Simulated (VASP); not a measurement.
# BP in VASP: single point with r2SCAN+rVV10

Aim: the single point of BP with r2SCAN+rVV10.

All numbers are computed with VASP 6.6.1; they aren't measurements. Logs are shortened: lines on timing, memory, paths and dates and some standing lists are left out, and cuts for length are marked.

### 1 The cell of the first run

The cell holds a slab with vacuum, 2 atoms: a = 3.140 Å, b = 3.140 Å, c = 18.200 Å, α = 90.00°, β = 90.00°, γ = 120.00°.

### 2 Single point, r2SCAN+rVV10

POSCAR reads:

```
BP
1.0
    3.1398985199      0.0000000000      0.0000000000
   -1.5699492600      2.7192318836      0.0000000000
    0.0000000000      0.0000000000     18.2000000000
B P
1 1
Direct
    0.3333333333      0.6666666667      0.6115661792
    0.6666666667      0.3333333333      0.6115651508
```

INCAR.step1 reads:

```
PREC     = Accurate       # precision mode
ENCUT    = 460            # plane-wave cutoff, eV
ISMEAR   = 0              # smearing method
SIGMA    = 0.04           # smearing width, eV
LREAL    = F              # projectors in reciprocal space
LASPH    = T              # aspherical terms in the spheres
NELM     = 120            # most SCF steps
LDIPOL   = T            
IDIPOL   = 3            
DIPOL    = 0.5 0.5 0.612
NBANDS   = 11             # bands
GGA      = PE             # functional
ALGO     = Normal         # electronic algorithm
EDIFF    = 1E-5           # SCF threshold, eV
LWAVE    = T              # write WAVECAR
LCHARG   = F              # write CHGCAR
GGA_COMPAT= F            
NELMDL   = -8
```

INCAR.step2 reads:

```
PREC     = Accurate       # precision mode
ENCUT    = 460            # plane-wave cutoff, eV
EDIFF    = 1E-6           # SCF threshold, eV
ISMEAR   = 0              # smearing method
SIGMA    = 0.04           # smearing width, eV
LREAL    = F              # projectors in reciprocal space
LASPH    = T              # aspherical terms in the spheres
NELM     = 120            # most SCF steps
ALGO     = Normal         # electronic algorithm
ISIF     = 2              # what is computed and relaxed
LWAVE    = F              # write WAVECAR
LCHARG   = F              # write CHGCAR
LDIPOL   = T            
IDIPOL   = 3            
DIPOL    = 0.5 0.5 0.612
METAGGA  = R2SCAN         # meta-GGA
LMIXTAU  = T            
LUSE_VDW = T            
IVDW_NL  = 2            
BPARAM   = 11.95        
CPARAM   = 0.0093       
NBANDS   = 11             # bands
ISTART   = 1            
GGA_COMPAT= F
```

KPOINTS reads:

```
Automatic mesh
0
Gamma
  12 12 1
```

Potentials or basis: VASP PAW PBE potentials, release 64 (B, P).

Command:

```bash
> cat potpaw_PBE.64/B/POTCAR potpaw_PBE.64/P/POTCAR > POTCAR
> cp INCAR.step1 INCAR
> mpirun -np 1 vasp_std > vasp.out
> cp INCAR.step2 INCAR
> mpirun -np 1 vasp_std > vasp.out
```

OUTCAR:

```text
PREC = Accurate
   ENCUT = 460
   EDIFF = 1E-6
   ISMEAR = 0
   LREAL = F
   LASPH = T
   NELM = 120
   ISIF = 2
   METAGGA = R2SCAN
   IVDW_NL = 2
   BPARAM = 11.95
   ISTART = 1

 ion  position               nearest neighbor table
   1  0.333  0.667  0.612-   2 1.81   2 1.81   2 1.81
   2  0.667  0.333  0.612-   1 1.81   1 1.81   1 1.81

  LATTYP: Found a hexagonal cell.
 ALAT       =     3.1398985199
 C/A-ratio  =     5.7963656738

  Lattice vectors:

 A1 = (   3.1398985199,   0.0000000000,   0.0000000000)
 A2 = (  -1.5699492600,   2.7192318836,   0.0000000000)
 A3 = (   0.0000000000,   0.0000000000,  18.2000000000)

Analysis of symmetry for initial positions (statically):
=====================================================================
 Subroutine PRICEL returns:
 Original cell was already a primitive cell.

 Routine SETGRP: Setting up the symmetry group for a
 hexagonal supercell.

 Subroutine GETGRP returns: Found 12 space group operations
 (whereof  6 operations were pure point group operations)
 out of a pool of 24 trial point group operations.

The static configuration has the point symmetry C_3v.
 The point group associated with its full space group is D_3h.

Analysis of symmetry for dynamics (positions and initial velocities):
=====================================================================
 Subroutine PRICEL returns:
 Original cell was already a primitive cell.

 Routine SETGRP: Setting up the symmetry group for a
 hexagonal supercell.

 Subroutine GETGRP returns: Found 12 space group operations
 (whereof  6 operations were pure point group operations)
 out of a pool of 24 trial point group operations.

The dynamic configuration has the point symmetry C_3v.
 The point group associated with its full space group is D_3h.

 Subroutine INISYM returns: Found 12 space group operations
 (whereof  6 operations are pure point group operations),
 and found     1 'primitive' translations

----------------------------------------------------------------------------------------

                                     Primitive cell

  volume of cell :     155.3936

  direct lattice vectors                    reciprocal lattice vectors
     3.139898520  0.000000000  0.000000000     0.318481630  0.183875455  0.000000000
    -1.569949260  2.719231884  0.000000000     0.000000000  0.367750910  0.000000000
     0.000000000  0.000000000 18.200000000     0.000000000  0.000000000  0.054945055

  length of vectors
     3.139898520  3.139898520 18.200000000     0.367750910  0.367750910  0.054945055

  position of ions in fractional coordinates (direct lattice)
     0.333333333  0.666666667  0.611566179
     0.666666667  0.333333333  0.611565151

  ion indices of the primitive-cell ions
   primitive index   ion index
                 1           1
                 2           2

----------------------------------------------------------------------------------------

 KPOINTS: Automatic mesh

Automatic generation of k-mesh.
 Grid dimensions read from file:
 generate k-points for:   12   12    1

 Generating k-lattice:

  Cartesian coordinates                     Fractional coordinates (reciprocal lattice)
     0.026540136  0.015322955  0.000000000     0.083333333  0.000000000  0.000000000
     0.000000000  0.030645909  0.000000000     0.000000000  0.083333333  0.000000000
     0.000000000  0.000000000  0.054945055     0.000000000  0.000000000  1.000000000

  Length of vectors
     0.030645909  0.030645909  0.054945055

  Shift w.r.t. Gamma in fractional coordinates (k-lattice)
     0.000000000  0.000000000  0.000000000

 Subroutine IBZKPT returns following result:
 ===========================================

 Found     19 irreducible k-points:

 Following reciprocal coordinates:
            Coordinates               Weight
  0.000000  0.000000  0.000000      1.000000
  0.083333  0.000000  0.000000      6.000000
  0.166667  0.000000  0.000000      6.000000
  0.250000  0.000000  0.000000      6.000000
  0.333333  0.000000  0.000000      6.000000
  0.416667  0.000000  0.000000      6.000000
[... 11 lines left out ...]
  0.333333  0.250000  0.000000     12.000000
  0.333333  0.333333  0.000000      2.000000
   k-points           NKPTS =     19   k-points in BZ     NKDIM =     19   number of bands    NBANDS=     11
   number of dos      NEDOS =    301   number of ions     NIONS =      2
   total plane-waves  NPLWV =  73728
   dimension x,y,z NGX =    24 NGY =   24 NGZ =  128
   dimension x,y,z NGXF=    48 NGYF=   48 NGZF=  256
   ions per type =               1   1
   NGX,Y,Z   is equivalent  to a cutoff of  12.71, 12.71, 11.69 a.u.
   NGXF,Y,Z  is equivalent  to a cutoff of  25.41, 25.41, 23.38 a.u.
 SYSTEM =  unknown system
   PREC   = accura    normal or accurate (medium, high low for compatibility)
   ISTART =      1    job   : 0-new  1-cont  2-samecut
   ICHARG =      0    charge: 1-file 2-atom 10-const
   ISPIN  =      1    spin polarized calculation?
   LNONCOLLINEAR =      F non collinear calculations
   LSORBIT =      F    spin-orbit coupling
   LASPH  =      T    aspherical Exc in radial PAW
   ENCUT  =  460.0 eV  33.81 Ry    5.81 a.u.   5.49  5.49 31.83*2*pi/ulx,y,z
   NELM   =    120;   NELMIN=  2; NELMDL=  0     # of ELM steps
   EDIFF  = 0.1E-05   stopping-criterion for ELM
   LREAL  =      F    real-space projection
   EDIFFG = 0.1E-04   stopping-criterion for IOM
   NSW    =      0    number of steps for IOM
   IBRION =     -1    ionic relax: 0-MD 1-quasi-New 2-CG
   NFREE  =      0    steps in history (QN), initial steepest desc. (CG)
   ISIF   =      2    stress and relaxation
   ISYM   =      2    0-nonsym 1-usesym 2-fastsym
   POTIM  = 0.5000    time-step for ionic-motion
   TEBEG  =    0.0;   TEEND  =   0.0 temperature during run
   PSTRESS=    0.0 pullay stress
   NELECT =       8.0000    total number of electrons
   NUPDOWN=      -1.0000    fix difference up-down
   EMIN   =  10.00;   EMAX   =-10.00  energy-range for DOS
   EFERMI =   0.00;   METHOD = LEGACY
   ISMEAR =     0;   SIGMA  =   0.04  broadening in eV -4-tet -1-fermi 0-gaus
   EFERMI_NEDOS =   21; number of points for ismear=-14 and -15
   IALGO  =     38    algorithm
   IMIX   =      4    mixing-type and parameters
     AMIX     =   0.40;   BMIX     =  1.00
     AMIX_MAG =   1.60;   BMIX_MAG =  1.00
  volume/ion in A,a.u.               =      77.70       524.32
  Fermi-wavevector in a.u.,A,eV,Ry     =   0.609014  1.150869  5.046370  0.370898
  Thomas-Fermi vector in A             =   1.664054
   LORBIT       =      0    0 simple, 1 ext, 2 COOP (PROOUT), +10 PAW based schemes
   METAGGA = R2SCAN    functional components
   LHFCALC =     F    Hartree Fock is set to
   AEXX    =    0.0000 exact exchange contribution
   IVDW_NL    =     2    kernel type
   BPARAM     =11.9500
   IVDW    =     0    specifies the selected vdW correction
   LEPSILON=     F    determine dielectric tensor
   LRPA    =     F    only Hartree local field effects (RPA)
 non-spin polarized calculation
 Gauss-broadening in eV      SIGMA  =   0.04
  energy-cutoff  :      460.00
  volume of cell :      155.39
 maximum number of plane-waves:      3541
 NGX is ok and might be reduce to    24
   NGX = 11   NGY = 11   NGZ = 63

 number of electron       8.0000000 magnetization

 dipolmoment           0.000000      0.000000      0.000105 electrons x Angstroem

 Free energy of the ion-electron system (eV)
  ---------------------------------------------------
  ext. energy  EPLUGINS =         0.00000000
  ---------------------------------------------------
  free energy    TOTEN  =       -16.17559753 eV

  energy without entropy =      -16.17559753  energy(sigma->0) =      -16.17559753

 E-fermi :  -3.1108     XC(G=0):  -2.3547

 val. band max:       -3.3187110851   @ k =   0.3333   0.3333   0.0000
 cond. band min:      -2.3007218461   @ k =   0.3333   0.3333   0.0000
 fundamental gap:      1.0179892389
 Fermi energy:        -3.1107610034

 k-point     1 :       0.0000    0.0000    0.0000
  band No.  band energies     occupation
      1     -18.1248      2.00000
      2      -8.0022      2.00000
      3      -5.0455      2.00000
      4      -5.0455      2.00000
      5       0.6533      0.00000
      6       1.8583      0.00000
      7       1.8583      0.00000
      8       1.8908      0.00000
      9       2.1184      0.00000
     10       3.4529      0.00000
     11       3.5118      0.00000

 k-point     2 :       0.0833    0.0000    0.0000
  band No.  band energies     occupation
      1     -18.0068      2.00000
      2      -7.8737      2.00000
      3      -5.6109      2.00000
      4      -5.2746      2.00000
      5       0.7800      0.00000
      6       1.7083      0.00000
      7       2.0304      0.00000
      8       2.2685      0.00000
      9       2.3397      0.00000
     10       3.6500      0.00000
     11       3.7167      0.00000

 k-point     3 :       0.1667    0.0000    0.0000
  band No.  band energies     occupation
      1     -17.6557      2.00000
      2      -7.4911      2.00000
      3      -6.9664      2.00000
      4      -5.8020      2.00000
      5       1.0460      0.00000
      6       1.4611      0.00000
      7       2.4472      0.00000
      8       2.6938      0.00000
      9       3.6191      0.00000
     10       4.0476      0.00000
     11       4.2304      0.00000

 k-point     4 :       0.2500    0.0000    0.0000
  band No.  band energies     occupation
      1     -17.0816      2.00000
      2      -8.6149      2.00000
      3      -6.8650      2.00000
      4      -6.3773      2.00000
      5       0.7645      0.00000
      6       1.9706      0.00000
      7       2.4951      0.00000
      8       3.1690      0.00000
      9       3.3970      0.00000
     10       4.7657      0.00000
     11       4.9439      0.00000
[... 169 lines left out ...]
 k-point    17 :       0.2500    0.2500    0.0000
  band No.  band energies     occupation
      1     -15.1998      2.00000
      2     -11.0589      2.00000
      3      -9.2019      2.00000
      4      -4.7728      2.00000
      5      -0.7674      0.00000
      6       3.4999      0.00000
      7       4.3230      0.00000
      8       4.4055      0.00000
      9       5.5260      0.00000
     10       5.8808      0.00000
     11       5.9918      0.00000

 k-point    18 :       0.3333    0.2500    0.0000
  band No.  band energies     occupation
      1     -14.4792      2.00000
      2     -11.8280      2.00000
      3      -9.7120      2.00000
      4      -3.8778      2.00000
      5      -1.7939      0.00000
      6       3.8004      0.00000
      7       3.9108      0.00000
      8       5.3935      0.00000
      9       6.6419      0.00000
     10       7.1982      0.00000
     11       7.3706      0.00000

 k-point    19 :       0.3333    0.3333    0.0000
  band No.  band energies     occupation
      1     -14.1585      2.00000
      2     -11.9217      2.00000
      3     -10.2048      2.00000
      4      -3.3187      2.00000
      5      -2.3007      0.00000
      6       3.3864      0.00000
      7       4.7442      0.00000
      8       5.8901      0.00000
      9       7.3555      0.00000
     10       8.3595      0.00000
     11       8.3803      0.00000

------------------------ aborting loop because EDIFF is reached ----------------------------------------

 vacuum level on the upper side and lower side of the slab       (xc-potential included)         0.050         0.046

  FORCE on cell =-STRESS in cart. coord.  units (eV):
  Direction    XX          YY          ZZ          XY          YZ          ZX
  --------------------------------------------------------------------------------------
  -------------------------------------------------------------------------------------
  Total        2.1191227      2.1191227     -0.0105023     -0.0000000     -0.0000000      0.0000000
  in kB       21.8490942     21.8490942     -0.1082834     -0.0000000     -0.0000000      0.0000000
  external PRESSURE =      14.5299683 kB  Pullay stress =       0.0000000 kB

 VOLUME and BASIS-vectors are now :
 -----------------------------------------------------------------------------
  energy-cutoff  :      460.00
  volume of cell :      155.39
      direct lattice vectors                 reciprocal lattice vectors
     3.139898520  0.000000000  0.000000000     0.318481630  0.183875455  0.000000000
    -1.569949260  2.719231884  0.000000000     0.000000000  0.367750910  0.000000000
     0.000000000  0.000000000 18.200000000     0.000000000  0.000000000  0.054945055

 POSITION                                       TOTAL-FORCE (eV/Angst)
 -----------------------------------------------------------------------------------
     -0.00000      1.81282     11.13050         0.000000     -0.000000     -0.000000
      1.56995      0.90641     11.13049        -0.000000      0.000000      0.000000
 -----------------------------------------------------------------------------------
    total drift:                               -0.000003      0.000001      0.011819

  FREE ENERGIE OF THE ION-ELECTRON SYSTEM (eV)
  ---------------------------------------------------
  free  energy   TOTEN  =       -16.1755975297 eV

  energy  without entropy=      -16.1755975297  energy(sigma->0) =      -16.17559753

 vacuum level on the upper side and lower side of the slab         1.882         1.878
```

Run time: 5 min. Hardware: 1 thread of Intel Xeon 8481C, shared host; peak memory 0.54 GiB.

What came out:

- Free energy: -16.1756 eV
- Band gap on the k mesh: 1.02 eV

Caveat: the PAW data sets were made with another functional, which shifts forces and pressure a little.
